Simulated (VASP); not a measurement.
# Zr3Si (P4/mmm) in VASP: single point with PBE

Aim: the single point of Zr3Si with PBE.

All numbers are computed with VASP 6.6.1; they aren't measurements. Logs are shortened: lines on timing, memory, paths and dates and some standing lists are left out, and cuts for length are marked.

**1. The cell of the first run**

It takes space group P4/mmm (No. 123, tetragonal). Conventional cell: a = 3.189 Å, b = 3.189 Å, c = 8.338 Å, α = 90.00°, β = 90.00°, γ = 90.00°. Within 4.0 Å of Zr (site symmetry 4mm) lie 4 Si at 3.00 Å and 9 Zr at 3.14 to 3.97 Å. Within 4.1 Å of Zr (site symmetry 4/mmm) lie 12 Zr at 3.14 to 3.19 Å. Si (site symmetry 4/mmm) has 8 Zr at 3.00 Å and 4 Si at 3.19 Å within 4.0 Å.

**2. Single point, PBE**

INCAR reads:

```
PREC     = Accurate       # precision mode
ENCUT    = 520            # plane-wave cutoff, eV
EDIFF    = 1E-6           # SCF threshold, eV
ISMEAR   = 0              # smearing method
SIGMA    = 0.1            # smearing width, eV
LREAL    = False          # projectors in reciprocal space
LASPH    = True           # aspherical terms in the spheres
NELM     = 60             # most SCF steps
ALGO     = Normal         # electronic algorithm
ISIF     = 2              # what is computed and relaxed
LWAVE    = False          # write WAVECAR
LCHARG   = True           # write CHGCAR
GGA      = PE             # functional
LELF     = True           # ELF
LVHAR    = True         
NBANDS   = 28             # bands
```

KPOINTS reads:

```
regular mesh
0
Gamma
  6 6 2
```

POSCAR reads:

```
Zr3Si
1.0
    3.1889848100      0.0000000000      0.0000000000
    0.0000000000      3.1889848100      0.0000000000
    0.0000000000      0.0000000000      8.3383749300
Zr Si
3 1
Direct
    0.5000000000      0.5000000000      0.7621681700
    0.0000000000      0.0000000000      0.5000000000
    0.5000000000      0.5000000000      0.2378318300
    0.0000000000      0.0000000000      0.0000000000
```

Potentials or basis: VASP PAW PBE potentials, release 64 (Zr_sv, Si).

On the command line:

```sh
$ cat potpaw_PBE.64/Zr_sv/POTCAR potpaw_PBE.64/Si/POTCAR > POTCAR
$ mpirun -np 1 vasp_std > vasp.out
```

OUTCAR:

```text
PREC = Accurate
   ENCUT = 520
   EDIFF = 1E-6
   ISMEAR = 0
   LREAL = False
   LASPH = True
   NELM = 60
   ISIF = 2
   GGA = PE

 ion  position               nearest neighbor table
   1  0.500  0.500  0.762-   4 3.00   4 3.00   4 3.00   4 3.00   2 3.14   2 3.14   2 3.14   2 3.14

   2  0.000  0.000  0.500-   1 3.14   3 3.14   1 3.14   3 3.14   1 3.14   3 3.14   1 3.14   3 3.14

   3  0.500  0.500  0.238-   4 3.00   4 3.00   4 3.00   4 3.00   2 3.14   2 3.14   2 3.14   2 3.14

   4  0.000  0.000  0.000-   1 3.00   3 3.00   1 3.00   3 3.00   1 3.00   3 3.00   1 3.00   3 3.00

  LATTYP: Found a simple tetragonal cell.
 ALAT       =     3.1889848100
 C/A-ratio  =     2.6147427557

  Lattice vectors:

 A1 = (   3.1889848100,   0.0000000000,   0.0000000000)
 A2 = (   0.0000000000,   3.1889848100,   0.0000000000)
 A3 = (   0.0000000000,   0.0000000000,   8.3383749300)

Analysis of symmetry for initial positions (statically):
=====================================================================
 Subroutine PRICEL returns:
 Original cell was already a primitive cell.

 Routine SETGRP: Setting up the symmetry group for a
 simple tetragonal supercell.

 Subroutine GETGRP returns: Found 16 space group operations
 (whereof 16 operations were pure point group operations)
 out of a pool of 16 trial point group operations.

The static configuration has the point symmetry D_4h.

Analysis of symmetry for dynamics (positions and initial velocities):
=====================================================================
 Subroutine PRICEL returns:
 Original cell was already a primitive cell.

 Routine SETGRP: Setting up the symmetry group for a
 simple tetragonal supercell.

 Subroutine GETGRP returns: Found 16 space group operations
 (whereof 16 operations were pure point group operations)
 out of a pool of 16 trial point group operations.

The dynamic configuration has the point symmetry D_4h.

 Subroutine INISYM returns: Found 16 space group operations
 (whereof 16 operations are pure point group operations),
 and found     1 'primitive' translations

----------------------------------------------------------------------------------------

                                     Primitive cell

  volume of cell :      84.7981

[... 84 lines left out ...]
   LASPH  =      T    aspherical Exc in radial PAW
   ENCUT  =  520.0 eV  38.22 Ry    6.18 a.u.   5.93  5.93 15.50*2*pi/ulx,y,z
   NELM   =     60;   NELMIN=  2; NELMDL= -5     # of ELM steps
   EDIFF  = 0.1E-05   stopping-criterion for ELM
   LREAL  =      F    real-space projection
   EDIFFG = 0.1E-04   stopping-criterion for IOM
   NSW    =      0    number of steps for IOM
   IBRION =     -1    ionic relax: 0-MD 1-quasi-New 2-CG
   NFREE  =      0    steps in history (QN), initial steepest desc. (CG)
   ISIF   =      2    stress and relaxation
   ISYM   =      2    0-nonsym 1-usesym 2-fastsym
   POTIM  = 0.5000    time-step for ionic-motion
   TEBEG  =    0.0;   TEEND  =   0.0 temperature during run
   PSTRESS=    0.0 pullay stress
   NELECT =      40.0000    total number of electrons
   NUPDOWN=      -1.0000    fix difference up-down
   EMIN   =  10.00;   EMAX   =-10.00  energy-range for DOS
   EFERMI =   0.00;   METHOD = LEGACY
   ISMEAR =     0;   SIGMA  =   0.10  broadening in eV -4-tet -1-fermi 0-gaus
   EFERMI_NEDOS =   21; number of points for ismear=-14 and -15
   IALGO  =     38    algorithm
   IMIX   =      4    mixing-type and parameters
     AMIX     =   0.40;   BMIX     =  1.00
     AMIX_MAG =   1.60;   BMIX_MAG =  1.00
  volume/ion in A,a.u.               =      21.20       143.06
  Fermi-wavevector in a.u.,A,eV,Ry     =   1.274381  2.408231 22.096510  1.624048
  Thomas-Fermi vector in A             =   2.407152
   LORBIT       =      0    0 simple, 1 ext, 2 COOP (PROOUT), +10 PAW based schemes
   GGA     = PE    functional components
   LHFCALC =     F    Hartree Fock is set to
   AEXX    =    0.0000 exact exchange contribution
   IVDW    =     0    specifies the selected vdW correction
   LEPSILON=     F    determine dielectric tensor
   LRPA    =     F    only Hartree local field effects (RPA)
 non-spin polarized calculation
 Gauss-broadening in eV      SIGMA  =   0.10
  energy-cutoff  :      520.00
  volume of cell :       84.80
 maximum number of plane-waves:      2306
 NGX is ok and might be reduce to    24
   NGX = 11   NGY = 11   NGZ = 31

 number of electron      40.0000000 magnetization

 Free energy of the ion-electron system (eV)
  ---------------------------------------------------
  ext. energy  EPLUGINS =         0.00000000
  ---------------------------------------------------
  free energy    TOTEN  =       -31.70768548 eV

  energy without entropy =      -31.68823280  energy(sigma->0) =      -31.69795914

 E-fermi :   9.0392     XC(G=0): -11.0771

 val. band max:        8.9712337361   @ k =   0.5000   0.1667   0.0000
 cond. band min:       9.0428390506   @ k =   0.5000   0.5000   0.5000
 fundamental gap:      0.0716053145
 Fermi energy:         9.0391550941

 k-point     1 :       0.0000    0.0000    0.0000
  band No.  band energies     occupation
      1     -39.7928      2.00000
      2     -39.7723      2.00000
      3     -39.4115      2.00000
      4     -18.0715      2.00000
      5     -17.8994      2.00000
      6     -17.5929      2.00000
[... 609 lines left out ...]
     27      13.5578      0.00000
     28      14.6261      0.00000

------------------------ aborting loop because EDIFF is reached ----------------------------------------

  FORCE on cell =-STRESS in cart. coord.  units (eV):
  Direction    XX          YY          ZZ          XY          YZ          ZX
  --------------------------------------------------------------------------------------
  -------------------------------------------------------------------------------------
  Total       -0.9549928     -0.9549928     -0.9643543      0.0000000      0.0000000      0.0000000
  in kB      -18.0436478    -18.0436478    -18.2205246      0.0000000      0.0000000      0.0000000
  external PRESSURE =     -18.1026067 kB  Pullay stress =       0.0000000 kB

 VOLUME and BASIS-vectors are now :
 -----------------------------------------------------------------------------
  energy-cutoff  :      520.00
  volume of cell :       84.80
      direct lattice vectors                 reciprocal lattice vectors
     3.188984810  0.000000000  0.000000000     0.313579418  0.000000000  0.000000000
     0.000000000  3.188984810  0.000000000     0.000000000  0.313579418  0.000000000
     0.000000000  0.000000000  8.338374930     0.000000000  0.000000000  0.119927445

 POSITION                                       TOTAL-FORCE (eV/Angst)
 -----------------------------------------------------------------------------------
      1.59449      1.59449      6.35524         0.000000      0.000000      1.154592
      0.00000      0.00000      4.16919         0.000000      0.000000      0.000000
      1.59449      1.59449      1.98313         0.000000     -0.000000     -1.154592
      0.00000      0.00000      0.00000         0.000000      0.000000      0.000000
 -----------------------------------------------------------------------------------
    total drift:                                0.000000     -0.000000     -0.000000

  FREE ENERGIE OF THE ION-ELECTRON SYSTEM (eV)
  ---------------------------------------------------
  free  energy   TOTEN  =       -31.7076854827 eV

  energy  without entropy=      -31.6882328023  energy(sigma->0) =      -31.69795914
```

OSZICAR:

```text
N       E                     dE             d eps       ncg     rms          rms(c)
DAV:   1     0.362349729547E+03    0.36235E+03   -0.21043E+04  1120   0.138E+03
DAV:   2    -0.239510278414E+01   -0.36474E+03   -0.35698E+03  1256   0.400E+02
DAV:   3    -0.313637936941E+02   -0.28969E+02   -0.28310E+02  2008   0.797E+01
DAV:   4    -0.330912461529E+02   -0.17275E+01   -0.17216E+01  1536   0.194E+01
DAV:   5    -0.331606084084E+02   -0.69362E-01   -0.69343E-01  1636   0.346E+00    0.191E+01
DAV:   6    -0.319631015536E+02    0.11975E+01   -0.53435E+00  1392   0.122E+01    0.758E+00
DAV:   7    -0.319143371246E+02    0.48764E-01   -0.36622E+00  1804   0.746E+00    0.316E+00
DAV:   8    -0.317029761413E+02    0.21136E+00   -0.14382E+00  1448   0.504E+00    0.130E+00
DAV:   9    -0.317062643481E+02   -0.32882E-02   -0.48101E-02  1448   0.144E+00    0.523E-01
DAV:  10    -0.317075574673E+02   -0.12931E-02   -0.48343E-03  1644   0.540E-01    0.114E-01
DAV:  11    -0.317076845275E+02   -0.12706E-03   -0.49319E-04  1620   0.134E-01    0.365E-02
DAV:  12    -0.317076883099E+02   -0.37825E-05   -0.70982E-05  1500   0.555E-02    0.122E-02
DAV:  13    -0.317076855810E+02    0.27289E-05   -0.48888E-06  1408   0.143E-02    0.296E-03
DAV:  14    -0.317076854827E+02    0.98302E-07   -0.40113E-07   772   0.539E-03
   1 F= -.31707685E+02 E0= -.31697959E+02  d E =-.194527E-01
```

stdout:

```text
POSCAR found type information on POSCAR ZrSi
 POSCAR found :  2 types and       4 ions
 scaLAPACK will be used
 LDA part: xc-table for (Slater+PW92), standard interpolation
 POSCAR, INCAR and KPOINTS ok, starting setup
 FFT: planning ... GRIDC
 FFT: planning ... GRID_SOFT
 FFT: planning ... GRID
 WAVECAR not read
 entering main loop
```

It took 38 s on 1 thread of AMD EPYC 7R13 (Zen 3), shared host; peak memory 0.17 GiB.

What came out:

* Free energy: -31.7077 eV
* Pressure: -1.8 GPa
* Largest force: 1.155 eV/Å
* Band gap on the k mesh: zero (band 20 reaches 10.07 eV, above the bottom of band 21 at 8.57 eV)

Forces on the atoms (eV/Å):
```
Zr   0.000  0.000  1.155
Zr   0.000  0.000  0.000
Zr   0.000  0.000 -1.155
Si   0.000  0.000  0.000
```

Levels at points of the mesh, in eV from the Fermi level:
```csv
k point,band 16,band 17,band 18,band 19,band 20,band 21,band 22,band 23,band 24,band 25
"(0.00, 0.00, 0.00)",-2.76,-2.12,-1.06,0.22,1.03,1.03,1.18,1.31,1.31,2.02
"(0.50, 0.00, 0.00)",-2.50,-2.32,-0.65,0.09,0.26,0.35,0.62,0.93,0.99,1.23
"(0.50, 0.50, 0.00)",-3.11,-2.70,-1.78,-1.78,-1.03,0.87,1.25,1.25,1.95,1.95
"(0.00, 0.00, 0.50)",-2.37,-2.03,-1.29,0.22,0.43,0.66,0.66,1.57,2.49,2.49
"(0.50, 0.00, 0.50)",-2.02,-1.70,-1.62,0.08,0.24,0.43,0.47,0.66,1.10,1.74
"(0.50, 0.50, 0.50)",-3.56,-2.51,-1.01,-1.01,-0.32,-0.32,0.00,0.09,2.33,3.46
```

Caveat: the k points lie up to 0.38 Å⁻¹ apart; forces of over 1 eV/Å act on the atoms, so gaps and moduli don't describe the material at rest.
